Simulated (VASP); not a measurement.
YN: single point with PBEsol

Crystal: YN.

```
CELL_PARAMETERS angstrom
0.00000 2.38872 2.38872
2.38872 0.00000 2.38872
2.38872 2.38872 0.00000
ATOMIC_POSITIONS crystal
Y 0.00000 0.00000 0.00000
N 0.50000 0.50000 0.50000
```

- Program: VASP 6.6.1
- Task: single point
- Functional: PBEsol
- Potentials or basis: VASP PAW PBE potentials, release 64 (Y_sv, N)
- Cutoff: 600 eV
- k mesh: 9 × 9 × 9
- Occupations: fermi-dirac, width 0.05 eV
- Spin: no spin polarisation

```yaml
Pressure: 9.1 GPa
```

Levels at points of the mesh, in eV from the Fermi level:
| k point | band 4 | band 5 | band 6 | band 7 | band 8 | band 9 | band 10 | band 11 | band 12 | band 13 |
| --- | --- | --- | --- | --- | --- | --- | --- | --- | --- | --- |
| (0.00, 0.00, 0.00) | -19.99 | -13.04 | 0.01 | 0.01 | 0.01 | 3.20 | 3.20 | 3.20 | 4.74 | 5.39 |

Wall time 35 s on 1 thread of Intel Xeon 8259CL, on a shared host, peak memory 0.19 GiB.

Caveat: the cell stands under pressure; the PAW data sets were made with another functional, which shifts forces and pressure a little.
